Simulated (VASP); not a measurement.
# NaH20BrO10 in VASP: notebook

The runs below take NaH20BrO10 through single point, with LDA.

Program: VASP 6.6.1. These are calculated values, not measurements. Logs are shortened: lines on timing, memory, paths and dates and some standing lists are left out, and cuts for length are marked.

### Step 1. The cell of the first run

The cell holds a disordered packing, 32 atoms: a = 7.647 Å, b = 7.647 Å, c = 7.647 Å, α = 90.00°, β = 90.00°, γ = 90.00°.

### Step 2. Single point, LDA

Contents of INCAR:

```
SYSTEM = NaH20BrO10
PREC = Accurate
ENCUT = 520
EDIFF = 1E-6
ISMEAR = -1
SIGMA = 0.05
LREAL = Auto
LASPH = .True.
NELM = 120
ALGO = Normal
ISIF = 2
LWAVE = .False.
LCHARG = .True.
GGA = CA
LELF = .True.
LVHAR = .True.
NBANDS = 69
GGA_COMPAT = .False.
```

Contents of KPOINTS:

```
Automatic mesh
0
Gamma
  1 1 1
  0 0 0
```

Contents of POSCAR:

```
NaH20BrO10
1.0
    7.6471670000      0.0000000000      0.0000000000
    0.0000000000      7.6471670000      0.0000000000
    0.0000000000      0.0000000000      7.6471670000
O H Na Br
10 20 1 1
Direct
    0.4372076613      0.7454656084     -0.0087614145
    0.3732231819      0.2142623536      0.3969313080
    0.1149576046      0.6465270080      0.2480657216
    0.9743085250      0.6070352589      0.7274327865
    0.1117538037     -0.0183205101      0.5203757156
    0.8316020822      0.0829326730      0.6826711121
    0.9787807694      0.3091471652     -0.0266634690
    0.2623324429      0.5445415276      0.5339755232
    0.4688141373      0.4572935311      0.8149030876
    0.4290477768      1.1280255812      1.0513566658
    0.5363685663      0.8169169053     -0.0299588070
    0.4152387414      0.6502146481     -0.1032277705
    0.3191770233      0.3400867275      0.4187694606
    0.2945927557      0.1670422524      0.3098402323
    0.1614715620      0.6798203832      0.1254713020
    0.0512346598      0.7597323296      0.2694592651
    0.9666586332      0.4843100720      0.7639561160
    0.9119063308      0.6879933445      0.8033824814
    0.1659699599      0.0783427379      0.4787132280
   -0.0118344480      0.0095329421      0.5580759515
    0.7998779156     -0.0184382007      0.7699191086
    0.7143691252      0.1062877272      0.6471416147
    0.9015364775      0.2663993084     -0.1318004432
    0.9053287315      0.3816707547      0.0487239261
    0.2362312736      0.6002222784      0.4133164609
    0.1506963298      0.6211581361      0.5978161586
    0.4135256887      0.4621842311      0.7071376890
    0.5820848427      0.5089728000      0.8143146344
    0.5076128192      1.1987707343      1.0992959877
    0.4707494946      1.0189786623      1.0344745969
    0.2311705760      0.2825752334      0.9352875385
    0.8087700975      0.8758668406      1.0160494730
```

Potentials or basis: VASP PAW LDA potentials, release 64 (O, H, Na_pv, Br).

The run is started by

```sh
> cat potpaw_LDA.64/O/POTCAR potpaw_LDA.64/H/POTCAR potpaw_LDA.64/Na_pv/POTCAR potpaw_LDA.64/Br/POTCAR > POTCAR
> mpirun -np 1 vasp_gam > vasp.out
```

OUTCAR:

```text
SYSTEM = NaH20BrO10
   PREC = Accurate
   ENCUT = 520
   EDIFF = 1E-6
   ISMEAR = -1
   LREAL = Auto
   LASPH = .True.
   NELM = 120
   ISIF = 2
   GGA = CA

 ion  position               nearest neighbor table
   1  0.437  0.745  0.991-  11 0.95  12 1.04
   2  0.373  0.214  0.397-  14 0.97  13 1.06
   3  0.115  0.647  0.248-  16 1.01  15 1.03
   4  0.974  0.607  0.727-  18 0.97  17 0.98
   5  0.112  0.982  0.520-  19 0.91  20 1.01
   6  0.832  0.083  0.683-  22 0.95  21 1.05
   7  0.979  0.309  0.973-  24 0.98  23 1.05  31 1.96
   8  0.262  0.545  0.534-  25 1.04  26 1.14
   9  0.469  0.457  0.815-  27 0.93  28 0.95
  10  0.429  0.128  0.051-  29 0.89  30 0.90  31 2.12
  11  0.536  0.817  0.970-   1 0.95
  12  0.415  0.650  0.897-   1 1.04
  13  0.319  0.340  0.419-   2 1.06
  14  0.295  0.167  0.310-   2 0.97
  15  0.161  0.680  0.125-   3 1.03
  16  0.051  0.760  0.269-   3 1.01
[... 12 lines left out ...]
  29  0.508  0.199  0.099-  10 0.89
  30  0.471  0.019  0.034-  10 0.90
  31  0.231  0.283  0.935-   7 1.96  10 2.12
  32  0.809  0.876  0.016-

  LATTYP: Found a simple cubic cell.
 ALAT       =     7.6471670000

  Lattice vectors:

 A1 = (   7.6471670000,   0.0000000000,   0.0000000000)
 A2 = (   0.0000000000,   7.6471670000,   0.0000000000)
 A3 = (   0.0000000000,   0.0000000000,   7.6471670000)

Analysis of symmetry for initial positions (statically):
=====================================================================
 Subroutine PRICEL returns:
 Original cell was already a primitive cell.

 Routine SETGRP: Setting up the symmetry group for a
 simple cubic supercell.

 Subroutine GETGRP returns: Found  1 space group operations
 (whereof  1 operations were pure point group operations)
 out of a pool of 48 trial point group operations.

The static configuration has the point symmetry C_1 .

Analysis of symmetry for dynamics (positions and initial velocities):
=====================================================================
 Subroutine PRICEL returns:
 Original cell was already a primitive cell.

 Routine SETGRP: Setting up the symmetry group for a
 simple cubic supercell.

 Subroutine GETGRP returns: Found  1 space group operations
 (whereof  1 operations were pure point group operations)
 out of a pool of 48 trial point group operations.

The dynamic configuration has the point symmetry C_1 .

 Subroutine INISYM returns: Found  1 space group operations
 (whereof  1 operations are pure point group operations),
 and found     1 'primitive' translations

----------------------------------------------------------------------------------------

                                     Primitive cell

  volume of cell :     447.1999

  direct lattice vectors                    reciprocal lattice vectors
     7.647167000  0.000000000  0.000000000     0.130767381  0.000000000  0.000000000
     0.000000000  7.647167000  0.000000000     0.000000000  0.130767381  0.000000000
     0.000000000  0.000000000  7.647167000     0.000000000  0.000000000  0.130767381

  length of vectors
     7.647167000  7.647167000  7.647167000     0.130767381  0.130767381  0.130767381

  position of ions in fractional coordinates (direct lattice)
     0.437207661  0.745465608  0.991238585
     0.373223182  0.214262354  0.396931308
     0.114957605  0.646527008  0.248065722
     0.974308525  0.607035259  0.727432787
     0.111753804  0.981679490  0.520375716
     0.831602082  0.082932673  0.682671112
[... 24 lines left out ...]
     0.231170576  0.282575233  0.935287538
     0.808770098  0.875866841  0.016049473

  ion indices of the primitive-cell ions
   primitive index   ion index
                 1           1
                 2           2
                 3           3
                 4           4
                 5           5
                 6           6
[... 24 lines left out ...]
                31          31
                32          32

----------------------------------------------------------------------------------------

 KPOINTS: Automatic mesh

Automatic generation of k-mesh.
 Grid dimensions read from file:
 generate k-points for:    1    1    1

 Generating k-lattice:

  Cartesian coordinates                     Fractional coordinates (reciprocal lattice)
     0.130767381  0.000000000  0.000000000     1.000000000  0.000000000  0.000000000
     0.000000000  0.130767381  0.000000000     0.000000000  1.000000000  0.000000000
     0.000000000  0.000000000  0.130767381     0.000000000  0.000000000  1.000000000

  Length of vectors
     0.130767381  0.130767381  0.130767381

  Shift w.r.t. Gamma in fractional coordinates (k-lattice)
     0.000000000  0.000000000  0.000000000

 Subroutine IBZKPT returns following result:
 ===========================================

 Found      1 irreducible k-points:

 Following reciprocal coordinates:
            Coordinates               Weight
  0.000000  0.000000  0.000000      1.000000
   k-points           NKPTS =      1   k-points in BZ     NKDIM =      1   number of bands    NBANDS=     69
   number of dos      NEDOS =    301   number of ions     NIONS =     32
   total plane-waves  NPLWV = 216000
   dimension x,y,z NGX =    60 NGY =   60 NGZ =   60
   dimension x,y,z NGXF=   120 NGYF=  120 NGZF=  120
   ions per type =              10  20   1   1
   NGX,Y,Z   is equivalent  to a cutoff of  13.04, 13.04, 13.04 a.u.
   NGXF,Y,Z  is equivalent  to a cutoff of  26.09, 26.09, 26.09 a.u.
 SYSTEM =  NaH20BrO10
   PREC   = accura    normal or accurate (medium, high low for compatibility)
   ISTART =      0    job   : 0-new  1-cont  2-samecut
   ICHARG =      2    charge: 1-file 2-atom 10-const
   ISPIN  =      1    spin polarized calculation?
   LNONCOLLINEAR =      F non collinear calculations
   LSORBIT =      F    spin-orbit coupling
   LASPH  =      T    aspherical Exc in radial PAW
   ENCUT  =  520.0 eV  38.22 Ry    6.18 a.u.  14.22 14.22 14.22*2*pi/ulx,y,z
   NELM   =    120;   NELMIN=  2; NELMDL= -5     # of ELM steps
   EDIFF  = 0.1E-05   stopping-criterion for ELM
   LREAL  =      T    real-space projection
   EDIFFG = 0.1E-04   stopping-criterion for IOM
   NSW    =      0    number of steps for IOM
   IBRION =     -1    ionic relax: 0-MD 1-quasi-New 2-CG
   NFREE  =      0    steps in history (QN), initial steepest desc. (CG)
   ISIF   =      2    stress and relaxation
   ISYM   =      2    0-nonsym 1-usesym 2-fastsym
   POTIM  = 0.5000    time-step for ionic-motion
   TEBEG  =    0.0;   TEEND  =   0.0 temperature during run
   PSTRESS=    0.0 pullay stress
   NELECT =      94.0000    total number of electrons
   NUPDOWN=      -1.0000    fix difference up-down
   EMIN   =  10.00;   EMAX   =-10.00  energy-range for DOS
   EFERMI =   0.00;   METHOD = LEGACY
   ISMEAR =    -1;   SIGMA  =   0.05  broadening in eV -4-tet -1-fermi 0-gaus
   EFERMI_NEDOS =   21; number of points for ismear=-14 and -15
   IALGO  =     38    algorithm
   IMIX   =      4    mixing-type and parameters
     AMIX     =   0.40;   BMIX     =  1.00
     AMIX_MAG =   1.60;   BMIX_MAG =  1.00
  volume/ion in A,a.u.               =      13.97        94.31
  Fermi-wavevector in a.u.,A,eV,Ry     =   0.973383  1.839426 12.891160  0.947474
  Thomas-Fermi vector in A             =   2.103757
   LORBIT       =      0    0 simple, 1 ext, 2 COOP (PROOUT), +10 PAW based schemes
   GGA     = CA    functional components
   LHFCALC =     F    Hartree Fock is set to
   AEXX    =    0.0000 exact exchange contribution
   IVDW    =     0    specifies the selected vdW correction
   LEPSILON=     F    determine dielectric tensor
   LRPA    =     F    only Hartree local field effects (RPA)
 non-spin polarized calculation
  energy-cutoff  :      520.00
  volume of cell :      447.20
 maximum number of plane-waves:      6027
 NGX is ok and might be reduce to    60

 number of electron      94.0000000 magnetization

 Free energy of the ion-electron system (eV)
  ---------------------------------------------------
  ext. energy  EPLUGINS =         0.00000000
  ---------------------------------------------------
  free energy    TOTEN  =      -157.61358196 eV

  energy without entropy =     -157.61358196  energy(sigma->0) =     -157.61358196

 E-fermi :  -2.1180     XC(G=0):  -6.4179

 val. band max:       -3.3396370280   @ k =   0.0000   0.0000   0.0000
 cond. band min:      -0.1932775025   @ k =   0.0000   0.0000   0.0000
 fundamental gap:      3.1463595255
 Fermi energy:        -2.1179926414

 k-point     1 :       0.0000    0.0000    0.0000
  band No.  band energies     occupation
      1     -25.5948      2.00000
      2     -25.4941      2.00000
      3     -25.4588      2.00000
      4     -23.9001      2.00000
      5     -23.7913      2.00000
      6     -23.3133      2.00000
[... 51 lines left out ...]
     58       4.3381      0.00000
     59       4.6515      0.00000
 [bands above 59 left out]

------------------------ aborting loop because EDIFF is reached ----------------------------------------

  FORCE on cell =-STRESS in cart. coord.  units (eV):
  Direction    XX          YY          ZZ          XY          YZ          ZX
  --------------------------------------------------------------------------------------
  -------------------------------------------------------------------------------------
  Total        5.6191004      1.8509768     -0.8812639      3.5701192     -2.0254813      1.2255174
  in kB       20.1314775      6.6314703     -3.1572925     12.7906193     -7.2566655      4.3906450
  external PRESSURE =       7.8685518 kB  Pullay stress =       0.0000000 kB

 VOLUME and BASIS-vectors are now :
 -----------------------------------------------------------------------------
  energy-cutoff  :      520.00
  volume of cell :      447.20
      direct lattice vectors                 reciprocal lattice vectors
     7.647167000  0.000000000  0.000000000     0.130767381  0.000000000  0.000000000
     0.000000000  7.647167000  0.000000000     0.000000000  0.130767381  0.000000000
     0.000000000  0.000000000  7.647167000     0.000000000  0.000000000  0.130767381

 POSITION                                       TOTAL-FORCE (eV/Angst)
 -----------------------------------------------------------------------------------
      3.34340      5.70070      7.58017        -3.010210     -1.944988     -0.234034
      2.85410      1.63850      3.03540        -0.921796      2.589579      0.705735
      0.87910      4.94410      1.89700         0.115048      1.568131     -2.251618
      7.45070      4.64210      5.56280         0.779701     -0.526768     -1.297175
      0.85460      7.50707      3.97940        -2.722196     -4.178430      1.465016
      6.35940      0.63420      5.22050         0.095265     -0.781342      1.344354
[... 24 lines left out ...]
      1.76780      2.16090      7.15230         1.473454     -0.099275     -0.456722
      6.18480      6.69790      0.12273         0.189478     -0.130539     -0.112660
 -----------------------------------------------------------------------------------
    total drift:                                0.000576      0.015541     -0.003559

  FREE ENERGIE OF THE ION-ELECTRON SYSTEM (eV)
  ---------------------------------------------------
  free  energy   TOTEN  =      -157.6135819557 eV

  energy  without entropy=     -157.6135819556  energy(sigma->0) =     -157.61358196
```

It took 84 s on 1 thread of Intel Xeon 8481C, shared host; peak memory 0.37 GiB.

Results:

```yaml
Free_energy: -157.6136 eV
Pressure: 0.8 GPa
Largest_force: 6.158 eV/Å
Band_gap_on_the_k_mesh: 3.15 eV
```

Forces on the atoms (eV/Å):
```
O   -3.010 -1.945 -0.234
O   -0.922  2.590  0.706
O    0.115  1.568 -2.252
O    0.780 -0.527 -1.297
O   -2.722 -4.178  1.465
O    0.095 -0.781  1.344
O   -2.455 -0.103 -1.840
O   -2.446  1.998  0.620
O   -0.049 -1.153  3.387
O   -5.778  1.063 -1.848
H    1.897  0.259 -0.637
H    0.695  1.492  1.194
H    0.833 -1.669  0.264
H    0.048 -0.497 -0.737
H   -0.075 -0.612  1.686
H    0.194 -0.737  0.421
H   -0.115  0.483  0.365
H   -0.366  0.433  0.965
H    2.179  3.737 -1.268
H    0.773  0.203 -0.144
H    1.041  0.834 -0.019
H   -1.272  0.737 -1.012
H    0.832 -0.220  1.613
H    0.015  0.036  0.069
H    0.397 -0.496  0.399
H    2.166 -2.165 -0.626
H   -1.370  0.707 -3.861
H    1.071  0.428 -0.316
H    4.133  3.184  2.649
H    1.654 -4.439 -0.488
Na   1.473 -0.099 -0.457
Br   0.189 -0.131 -0.113
```

Stress tensor (GPa, compression positive):
```
 2.01  1.28  0.44
 1.28  0.66 -0.73
 0.44 -0.73 -0.32
```

Levels at points of the mesh, in eV from the valence-band top:
```
           k point  band 44  band 45  band 46  band 47  band 48  band 49  band 50  band 51
(0.00, 0.00, 0.00)    -0.60    -0.43    -0.35     0.00     3.15     5.42     5.77     6.02
```

Caveat: the k points lie up to 0.82 Å⁻¹ apart; the atoms stand as in a frame of molecular dynamics.

### Step 3. Single point, LDA

Contents of INCAR:

```
PREC = Accurate
ENCUT = 520
EDIFF = 1E-6
ISMEAR = -1
SIGMA = 0.05
LREAL = Auto
LASPH = T
NELM = 120
ALGO = Normal
ISIF = 2
LWAVE = F
LCHARG = F
GGA = CA
NBANDS = 69
GGA_COMPAT = F
```

Contents of KPOINTS:

```
Automatic mesh
0
Gamma
  1 1 1
```

Contents of POSCAR:

```
NaH20BrO10
1.0
    7.6471670000      0.0000000000      0.0000000000
    0.0000000000      7.6471670000      0.0000000000
    0.0000000000      0.0000000000      7.6471670000
O H Na Br
10 20 1 1
Direct
    0.4019920057      0.7420133495      0.0985462983
    0.4303816041      0.2448880742      0.3538042258
    0.1234836378      0.6520061612      0.2096462651
    0.9644617412      0.5782925886      0.6876795027
    0.1582677611      0.1475709894      0.5540613929
    0.7119237752      0.1628053892      0.5890939743
    0.9749754386      0.2535579516     -0.0737397261
    0.2943966047      0.6049822111      0.5028790400
    0.5238802814      0.4193840673      0.7667937682
    0.4100603531      1.0877361512      1.0484797834
    0.5151580971      0.7351088318      0.0442647584
    0.3445589720      0.6370856031      0.0593945444
    0.3433689888      0.3375890706      0.3854368552
    0.4116557151      0.2031994332      0.2233637633
    0.0800557906      0.7783666814      0.1920580523
    0.0282196008      0.5759256990      0.2335636191
    0.8792798693      0.4950329972      0.7169583193
    0.9335352556      0.6757927478      0.7643614949
    0.2674062172      0.1225421127      0.4851862134
    0.1169714222      0.2736307446      0.5115489174
    0.7374234144      0.0475731732      0.6410086245
    0.6211319826      0.1530762961      0.4919991939
    0.8829544327      0.1680753147     -0.0437416889
    0.9705162709      0.3378767588      0.0260488623
    0.2524595056      0.5962338733      0.3718501244
    0.1970402896      0.5693088695      0.5903231877
    0.5223503031      0.4444129440      0.6456639433
    0.6190789347      0.3285399678      0.7614323056
    0.5414946476      1.0719002213      1.0594773202
    0.3767931314      0.9465989170      1.0331930766
    0.2591417188      0.2156484879      0.8454895780
    0.8106269943      0.8577294049      0.9940543995
```

Potentials or basis: VASP PAW LDA potentials, release 64 (O, H, Na_pv, Br).

The run is started by

```sh
> cat potpaw_LDA.64/O/POTCAR potpaw_LDA.64/H/POTCAR potpaw_LDA.64/Na_pv/POTCAR potpaw_LDA.64/Br/POTCAR > POTCAR
> mpirun -np 1 vasp_gam > vasp.out
```

Run time: 61 s. Hardware: 1 thread of Intel Xeon 8481C, shared host; peak memory 0.37 GiB.

It converged, with:

```
Free energy            : -158.8166 eV
Pressure               : -2.4 GPa
Largest force          : 3.139 eV/Å
Band gap on the k mesh : 3.21 eV
```

Forces in eV/Å, atoms in the order of the input:
```
O   -0.083  1.074 -0.043
O   -0.487 -0.200 -1.069
O    0.643  1.449 -0.595
O    1.695  1.066 -0.681
O   -0.496  2.528 -0.549
O   -0.654  0.024 -0.419
O    0.013  1.076  1.034
O   -0.847 -1.677 -0.228
O    0.731 -1.317  1.798
O    0.872 -2.433 -0.270
H    1.708  0.110 -0.386
H   -0.886 -0.375 -0.111
H    0.939 -0.063 -0.177
H   -0.090  0.112  1.533
H    0.084 -1.920  0.153
H   -1.532 -0.157  0.259
H   -1.432 -1.883  0.408
H    0.005  0.708  0.323
H   -0.417  0.446  0.007
H    0.843 -2.864  0.971
H   -0.144  0.216 -0.321
H    0.660  0.091  0.969
H    0.134 -0.702 -0.142
H    0.004 -0.487 -0.889
H   -0.074  0.874  2.087
H    0.742  0.791 -1.609
H   -0.722  1.044 -1.997
H   -0.494  0.052  0.104
H   -0.827  0.027 -0.385
H    0.417  1.781  1.021
Na  -0.110  0.232 -0.694
Br  -0.197  0.378 -0.105
```

Stress tensor (GPa, compression positive):
```
-1.15  1.57 -0.52
 1.57 -3.70 -0.56
-0.52 -0.56 -2.29
```

Levels at points of the mesh, in eV from the valence-band top:
| k point | band 43 | band 44 | band 45 | band 46 | band 47 | band 48 | band 49 | band 50 | band 51 | band 52 |
| --- | --- | --- | --- | --- | --- | --- | --- | --- | --- | --- |
| (0.00, 0.00, 0.00) | -0.79 | -0.32 | -0.17 | -0.11 | 0.00 | 3.21 | 5.54 | 5.59 | 6.01 | 6.39 |

Caveat: the k points lie up to 0.82 Å⁻¹ apart.

(Continued in part 2 of 2.)
